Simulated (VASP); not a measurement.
## BiTe: single point with PBEsol

BiTe:

```
CELL_PARAMETERS angstrom
2.46417 1.39875 3.34758
-2.38124 1.39875 3.28701
0.04147 -2.79750 3.31729
ATOMIC_POSITIONS crystal
Bi 0.50000 0.50000 0.50000
Te 0.00000 0.00000 0.00000
```

This cell differs from its parent crystal: strain +0.0250 x Voigt [0, 0, 0, 0, 1, 0].

* Program: VASP 6.6.1
* Task: single point
* Functional: PBEsol
* Potentials or basis: VASP PAW PBE potentials, release 64 (Bi_d, Te)
* Cutoff: 520 eV
* k mesh: 12 × 12 × 12
* Occupations: gaussian, width 0.15 eV
* Spin: no spin polarisation
* Dipole correction: no
* Further INCAR settings: ALGO = Normal; EDIFF = 1e-06; NBANDS = 18

* Pressure: -2.5 GPa
* Band gap on the k mesh: zero (an odd number of electrons rules out a gap without spin polarisation)

Stress tensor (GPa, compression positive):
```
-2.58  0.47 -0.63
 0.47 -2.60  0.00
-0.63  0.00 -2.32
```

Levels at points of the mesh, in eV from the Fermi level:
```
           k point  band 8  band 9  band 10  band 11  band 12  band 13
(0.00, 0.00, 0.00)   -3.03   -2.76    -1.58     1.84     2.38     2.70
(0.50, 0.00, 0.00)   -1.85   -1.74    -0.94    -0.94    -0.56     0.39
(0.00, 0.50, 0.00)   -1.90   -1.80    -1.08    -1.03    -0.63     0.24
(0.50, 0.50, 0.00)   -5.61   -4.49    -3.27     2.36     3.03     3.64
(0.00, 0.00, 0.50)   -1.92   -1.72    -1.01    -1.01    -0.57     0.31
(0.50, 0.00, 0.50)   -5.58   -4.51    -3.20     2.41     3.13     3.70
(0.00, 0.50, 0.50)   -5.64   -4.45    -3.36     2.32     3.00     3.51
(0.50, 0.50, 0.50)   -2.34   -2.33    -2.23    -1.58    -1.28    -1.25
```

It took 10 min on 1 thread of Intel Xeon 6975P-C, on a shared host, peak memory 1 GiB.

Caveat: the cell differs from its parent crystal (strain +0.0250 x Voigt [0, 0, 0, 0, 1, 0]); the PAW data sets were made with another functional, which shifts forces and pressure a little; spin-orbit coupling is left out, which moves the levels of the heavy elements; an odd number of electrons without spin polarisation forces a metal; a magnetic or distorted state may lie lower.
